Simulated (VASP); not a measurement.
Set up this calculation in VASP 6.6.1, as the native input.

- Task: single point
- Functional: PBE
- Potentials or basis: VASP PAW PBE potentials, release 64 (Dy, Ga_d, H)
- Cutoff: 600 eV
- k mesh: 4 × 4 × 4
- Occupations: gaussian, width 0.1 eV
- Spin: no spin polarisation
- Dipole correction: no
- Further INCAR settings: ALGO = Normal; EDIFF = 1e-06; NBANDS = 28

The structure of DyGaH4 lies in POSCAR:

```
DyGaH4
1.0
    0.0000000000      3.1297295955      3.1297295955
    3.1297295955      0.0000000000      3.1297295955
    3.1297295955      3.1297295955      0.0000000000
Dy Ga H
1 1 4
Direct
    0.0000000000      0.0000000000      0.0000000000
    0.7500000000      0.7500000000      0.7500000000
    0.8890833542      0.3703055486      0.3703055486
    0.3703055486      0.3703055486      0.3703055486
    0.3703055486      0.3703055486      0.8890833542
    0.3703055486      0.8890833542      0.3703055486
```

The cell was generated, and may not be a known phase.

The input as run:

INCAR

```
PREC = Accurate
ENCUT = 600
EDIFF = 1E-6
ISMEAR = 0
SIGMA = 0.1
LREAL = F
LASPH = T
NELM = 200
ALGO = Normal
ISIF = 2
LWAVE = F
LCHARG = F
GGA = PE
NBANDS = 28
GGA_COMPAT = F
LMAXMIX = 6
```

KPOINTS

```
regular mesh
0
Gamma
  4 4 4
```

Potentials or basis: VASP PAW PBE potentials, release 64 (Dy, Ga_d, H).

Command:

```console
$ cat potpaw_PBE.64/Dy/POTCAR potpaw_PBE.64/Ga_d/POTCAR potpaw_PBE.64/H/POTCAR > POTCAR
$ mpirun -np 1 vasp_std > vasp.out
```

Results of the run:

| Item | Value |
| --- | --- |
| Pressure | -4.4 GPa |
| Largest force | 0.055 eV/Å |
| Band gap on the k mesh | zero (an odd number of electrons rules out a gap without spin polarisation) |

Caveat: the k points lie up to 0.43 Å⁻¹ apart, too coarse for converged energies and pressures of a metal; spin-orbit coupling is left out, which moves the levels of the heavy elements; an odd number of electrons without spin polarisation forces a metal; a magnetic or distorted state may lie lower; semilocal functionals describe open f shells poorly, which spoils levels, moments and volumes.

It took 43 s on 1 thread of Intel(R) Xeon(R) Processor (Emerald Rapids), with other jobs on the host, peak memory 0.22 GiB.
